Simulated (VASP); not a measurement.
# CdC4 (Pm-3m) in VASP: notebook, part 2 of 3

VASP 6.6.1. The steps go on from the part before.

## 3. Single point, PBE

This run uses another cell than the first one, of 9.28 Å³/atom.

Input file INCAR:

```
PREC = Accurate
ENCUT = 520
EDIFF = 1E-6
ISMEAR = 0
SIGMA = 0.1
LREAL = False
LASPH = True
NELM = 60
ALGO = Normal
ISIF = 2
LWAVE = False
LCHARG = False
GGA = PE
NBANDS = 22
```

Input file KPOINTS:

```
Automatic mesh
0
Gamma
  10 10 10
```

Input file POSCAR:

```
CdC4
1.0
    3.5936348871      0.0000000000      0.0000000000
    0.0000000000      3.5936348871      0.0000000000
    0.0000000000      0.0000000000      3.5936348871
Cd C
1 4
Direct
    0.5000000000      0.5000000000      0.5000000000
    0.5000000000      0.0000000000      0.0000000000
    0.0000000000      0.5000000000      0.0000000000
    0.0000000000      0.0000000000      0.5000000000
    0.0000000000      0.0000000000      0.0000000000
```

Potentials or basis: VASP PAW PBE potentials, release 64 (Cd, C).

Launch:

```bash
cat potpaw_PBE.64/Cd/POTCAR potpaw_PBE.64/C/POTCAR > POTCAR
mpirun -np 1 vasp_std > vasp.out
```

OUTCAR:

```text
PREC = Accurate
   ENCUT = 520
   EDIFF = 1E-6
   ISMEAR = 0
   LREAL = False
   LASPH = True
   NELM = 60
   ISIF = 2
   GGA = PE

 ion  position               nearest neighbor table
   1  0.500  0.500  0.500-   2 2.54   3 2.54   4 2.54   2 2.54   3 2.54   2 2.54   4 2.54   2 2.54
                             3 2.54   4 2.54   3 2.54   4 2.54
   2  0.500  0.000  0.000-   5 1.80   5 1.80   1 2.54   1 2.54   1 2.54   1 2.54
   3  0.000  0.500  0.000-   5 1.80   5 1.80   1 2.54   1 2.54   1 2.54   1 2.54
   4  0.000  0.000  0.500-   5 1.80   5 1.80   1 2.54   1 2.54   1 2.54   1 2.54
   5  0.000  0.000  0.000-   2 1.80   3 1.80   4 1.80   4 1.80   3 1.80   2 1.80

  LATTYP: Found a simple cubic cell.
 ALAT       =     3.5936348871

  Lattice vectors:

 A1 = (   3.5936348871,   0.0000000000,   0.0000000000)
 A2 = (   0.0000000000,   3.5936348871,   0.0000000000)
 A3 = (   0.0000000000,   0.0000000000,   3.5936348871)

Analysis of symmetry for initial positions (statically):
=====================================================================
 Subroutine PRICEL returns:
 Original cell was already a primitive cell.

 Routine SETGRP: Setting up the symmetry group for a
 simple cubic supercell.

 Subroutine GETGRP returns: Found 48 space group operations
 (whereof 48 operations were pure point group operations)
 out of a pool of 48 trial point group operations.

The static configuration has the point symmetry O_h .

Analysis of symmetry for dynamics (positions and initial velocities):
=====================================================================
 Subroutine PRICEL returns:
 Original cell was already a primitive cell.

 Routine SETGRP: Setting up the symmetry group for a
 simple cubic supercell.

 Subroutine GETGRP returns: Found 48 space group operations
 (whereof 48 operations were pure point group operations)
 out of a pool of 48 trial point group operations.

The dynamic configuration has the point symmetry O_h .

 Subroutine INISYM returns: Found 48 space group operations
 (whereof 48 operations are pure point group operations),
 and found     1 'primitive' translations

----------------------------------------------------------------------------------------

                                     Primitive cell

  volume of cell :      46.4090

  direct lattice vectors                    reciprocal lattice vectors
     3.593634887  0.000000000  0.000000000     0.278269783  0.000000000  0.000000000
     0.000000000  3.593634887  0.000000000     0.000000000  0.278269783  0.000000000
     0.000000000  0.000000000  3.593634887     0.000000000  0.000000000  0.278269783

  length of vectors
     3.593634887  3.593634887  3.593634887     0.278269783  0.278269783  0.278269783

  position of ions in fractional coordinates (direct lattice)
     0.500000000  0.500000000  0.500000000
     0.500000000  0.000000000  0.000000000
     0.000000000  0.500000000  0.000000000
     0.000000000  0.000000000  0.500000000
     0.000000000  0.000000000  0.000000000

  ion indices of the primitive-cell ions
   primitive index   ion index
                 1           1
                 2           2
                 3           3
                 4           4
                 5           5

----------------------------------------------------------------------------------------

 KPOINTS: Automatic mesh

Automatic generation of k-mesh.
 Grid dimensions read from file:
 generate k-points for:   10   10   10

 Generating k-lattice:

  Cartesian coordinates                     Fractional coordinates (reciprocal lattice)
     0.027826978  0.000000000  0.000000000     0.100000000  0.000000000  0.000000000
     0.000000000  0.027826978  0.000000000     0.000000000  0.100000000  0.000000000
     0.000000000  0.000000000  0.027826978     0.000000000  0.000000000  0.100000000

  Length of vectors
     0.027826978  0.027826978  0.027826978

  Shift w.r.t. Gamma in fractional coordinates (k-lattice)
     0.000000000  0.000000000  0.000000000

 Subroutine IBZKPT returns following result:
 ===========================================

 Found     56 irreducible k-points:

 Following reciprocal coordinates:
            Coordinates               Weight
  0.000000  0.000000  0.000000      1.000000
  0.100000  0.000000  0.000000      6.000000
  0.200000  0.000000  0.000000      6.000000
  0.300000  0.000000  0.000000      6.000000
  0.400000  0.000000  0.000000      6.000000
  0.500000  0.000000  0.000000      3.000000
[... 16 lines left out ...]
  0.200000  0.100000  0.100000     24.000000
  0.300000  0.100000  0.100000     24.000000
 [... further k-points ...]
   k-points           NKPTS =     56   k-points in BZ     NKDIM =     56   number of bands    NBANDS=     22
   number of dos      NEDOS =    301   number of ions     NIONS =      5
   total plane-waves  NPLWV =  21952
   dimension x,y,z NGX =    28 NGY =   28 NGZ =   28
   dimension x,y,z NGXF=    56 NGYF=   56 NGZF=   56
   ions per type =               1   4
   NGX,Y,Z   is equivalent  to a cutoff of  12.95, 12.95, 12.95 a.u.
   NGXF,Y,Z  is equivalent  to a cutoff of  25.91, 25.91, 25.91 a.u.
 SYSTEM =  unknown system
   PREC   = accura    normal or accurate (medium, high low for compatibility)
   ISTART =      0    job   : 0-new  1-cont  2-samecut
   ICHARG =      2    charge: 1-file 2-atom 10-const
   ISPIN  =      1    spin polarized calculation?
   LNONCOLLINEAR =      F non collinear calculations
   LSORBIT =      F    spin-orbit coupling
   LASPH  =      T    aspherical Exc in radial PAW
   ENCUT  =  520.0 eV  38.22 Ry    6.18 a.u.   6.68  6.68  6.68*2*pi/ulx,y,z
   NELM   =     60;   NELMIN=  2; NELMDL= -5     # of ELM steps
   EDIFF  = 0.1E-05   stopping-criterion for ELM
   LREAL  =      F    real-space projection
[... 7 lines left out ...]
   TEBEG  =    0.0;   TEEND  =   0.0 temperature during run
   PSTRESS=    0.0 pullay stress
   NELECT =      28.0000    total number of electrons
   NUPDOWN=      -1.0000    fix difference up-down
   EMIN   =  10.00;   EMAX   =-10.00  energy-range for DOS
   EFERMI =   0.00;   METHOD = LEGACY
   ISMEAR =     0;   SIGMA  =   0.10  broadening in eV -4-tet -1-fermi 0-gaus
   EFERMI_NEDOS =   21; number of points for ismear=-14 and -15
   IALGO  =     38    algorithm
   IMIX   =      4    mixing-type and parameters
     AMIX     =   0.40;   BMIX     =  1.00
     AMIX_MAG =   1.60;   BMIX_MAG =  1.00
  volume/ion in A,a.u.               =       9.28        62.64
  Fermi-wavevector in a.u.,A,eV,Ry     =   1.383333  2.614121 26.036266  1.913612
  Thomas-Fermi vector in A             =   2.507941
   LORBIT       =      0    0 simple, 1 ext, 2 COOP (PROOUT), +10 PAW based schemes
   GGA     = PE    functional components
   LHFCALC =     F    Hartree Fock is set to
   AEXX    =    0.0000 exact exchange contribution
   IVDW    =     0    specifies the selected vdW correction
   LEPSILON=     F    determine dielectric tensor
   LRPA    =     F    only Hartree local field effects (RPA)
 non-spin polarized calculation
 Gauss-broadening in eV      SIGMA  =   0.10
  energy-cutoff  :      520.00
  volume of cell :       46.41
 maximum number of plane-waves:      1267
 NGX is ok and might be reduce to    28

 number of electron      27.9999988 magnetization

 Free energy of the ion-electron system (eV)
  ---------------------------------------------------
  ext. energy  EPLUGINS =         0.00000000
  ---------------------------------------------------
  free energy    TOTEN  =       -22.17422502 eV

  energy without entropy =      -22.16673681  energy(sigma->0) =      -22.17048091

 E-fermi :   5.9736     XC(G=0): -12.4213

 val. band max:        5.9217928311   @ k =   0.3000   0.2000   0.1000
 cond. band min:       5.9757473242   @ k =   0.5000   0.4000   0.0000
 fundamental gap:      0.0539544931
 Fermi energy:         5.9735666043

 k-point     1 :       0.0000    0.0000    0.0000
  band No.  band energies     occupation
      1     -11.5406      2.00000
      2      -3.8483      2.00000
      3      -3.8483      2.00000
      4      -2.4419      2.00000
      5      -2.4419      2.00000
      6      -2.4419      2.00000
[... 14 lines left out ...]
     21      17.8489      0.00000
     22      17.8490      0.00000
[... 552 lines left out ...]
  band No.  band energies     occupation
      1     -10.7519      2.00000
      2      -5.9845      2.00000
      3      -3.9723      2.00000
      4      -3.2317      2.00000
      5      -2.9842      2.00000
      6      -2.5473      2.00000
[... 14 lines left out ...]
     21      16.2282      0.00000
     22      17.1534      0.00000

 [... further k-points ...]
[... 5 lines left out ...]
  --------------------------------------------------------------------------------------
  -------------------------------------------------------------------------------------
  Total        0.2593213      0.2593213      0.2593213      0.0000000     -0.0000000      0.0000000
  in kB        8.9525527      8.9525527      8.9525527      0.0000000     -0.0000000      0.0000000
  external PRESSURE =       8.9525527 kB  Pullay stress =       0.0000000 kB

 VOLUME and BASIS-vectors are now :
 -----------------------------------------------------------------------------
  energy-cutoff  :      520.00
  volume of cell :       46.41
      direct lattice vectors                 reciprocal lattice vectors
     3.593634887  0.000000000  0.000000000     0.278269783  0.000000000  0.000000000
     0.000000000  3.593634887  0.000000000     0.000000000  0.278269783  0.000000000
     0.000000000  0.000000000  3.593634887     0.000000000  0.000000000  0.278269783

 POSITION                                       TOTAL-FORCE (eV/Angst)
 -----------------------------------------------------------------------------------
      1.79682      1.79682      1.79682         0.000000      0.000000      0.000000
      1.79682      0.00000      0.00000         0.000000      0.000000      0.000000
      0.00000      1.79682      0.00000         0.000000      0.000000      0.000000
      0.00000      0.00000      1.79682         0.000000      0.000000      0.000000
      0.00000      0.00000      0.00000         0.000000      0.000000      0.000000
 -----------------------------------------------------------------------------------
    total drift:                                0.000000      0.000000      0.000000

  FREE ENERGIE OF THE ION-ELECTRON SYSTEM (eV)
  ---------------------------------------------------
  free  energy   TOTEN  =       -22.1742250208 eV

  energy  without entropy=      -22.1667368057  energy(sigma->0) =      -22.17048091
```

OSZICAR:

```text
N       E                     dE             d eps       ncg     rms          rms(c)
DAV:   1     0.147169562114E+03    0.14717E+03   -0.14609E+04  2464   0.126E+03
DAV:   2    -0.153357145828E+02   -0.16251E+03   -0.15320E+03  2886   0.283E+02
DAV:   3    -0.230582841728E+02   -0.77226E+01   -0.75588E+01  2986   0.603E+01
DAV:   4    -0.231411027093E+02   -0.82819E-01   -0.82728E-01  2920   0.645E+00
DAV:   5    -0.231421385274E+02   -0.10358E-02   -0.10350E-02  2962   0.643E-01    0.782E+00
DAV:   6    -0.222112130562E+02    0.93093E+00   -0.23500E+00  3330   0.228E+01    0.842E+00
DAV:   7    -0.221863340893E+02    0.24879E-01   -0.42729E-01  2842   0.473E+00    0.447E+00
DAV:   8    -0.221749061617E+02    0.11428E-01   -0.38549E-02  2932   0.186E+00    0.604E-01
DAV:   9    -0.221742724361E+02    0.63373E-03   -0.30702E-03  3074   0.871E-01    0.918E-02
DAV:  10    -0.221742373146E+02    0.35122E-04   -0.75872E-04  2776   0.213E-01    0.357E-02
DAV:  11    -0.221742215220E+02    0.15793E-04   -0.67741E-05  3488   0.867E-02    0.138E-02
DAV:  12    -0.221742250141E+02   -0.34921E-05   -0.13790E-05  2776   0.273E-02    0.826E-03
DAV:  13    -0.221742250208E+02   -0.66343E-08   -0.36558E-07  1796   0.638E-03
   1 F= -.22174225E+02 E0= -.22170481E+02  d E =-.748822E-02
```

stdout:

```text
POSCAR found type information on POSCAR CdC
 POSCAR found :  2 types and       5 ions
 scaLAPACK will be used
 LDA part: xc-table for (Slater+PW92), standard interpolation
 POSCAR, INCAR and KPOINTS ok, starting setup
 FFT: planning ... GRIDC
 FFT: planning ... GRID_SOFT
 FFT: planning ... GRID
 WAVECAR not read
 entering main loop
```

Run time: 20 s. Hardware: 1 thread of Intel Xeon 6975P-C (Granite Rapids), shared host; peak memory 0.18 GiB.

What came out:

```
Free energy            : -22.1742 eV
Pressure               : 0.9 GPa
Band gap on the k mesh : zero (bands 14 and 15 overlap by 2.89 eV)
```

Levels at points of the mesh, in eV from the Fermi level:
```tsv
k point	band 11	band 12	band 13	band 14	band 15	band 16	band 17	band 18
(0.00, 0.00, 0.00)	-6.32	-4.65	0.39	0.39	0.39	0.52	0.52	0.52
(0.50, 0.00, 0.00)	-4.94	-2.29	-1.73	-1.73	0.26	1.43	1.43	2.94
(0.50, 0.50, 0.00)	-5.07	-1.08	-1.08	-0.13	-0.13	1.85	3.34	3.64
(0.50, 0.50, 0.50)	-5.72	-5.72	0.16	1.95	1.95	3.15	3.15	3.15
```

(Continued in part 3 of 3.)

The gap in the log of VASP goes by the Fermi energy; the results here count the filled bands.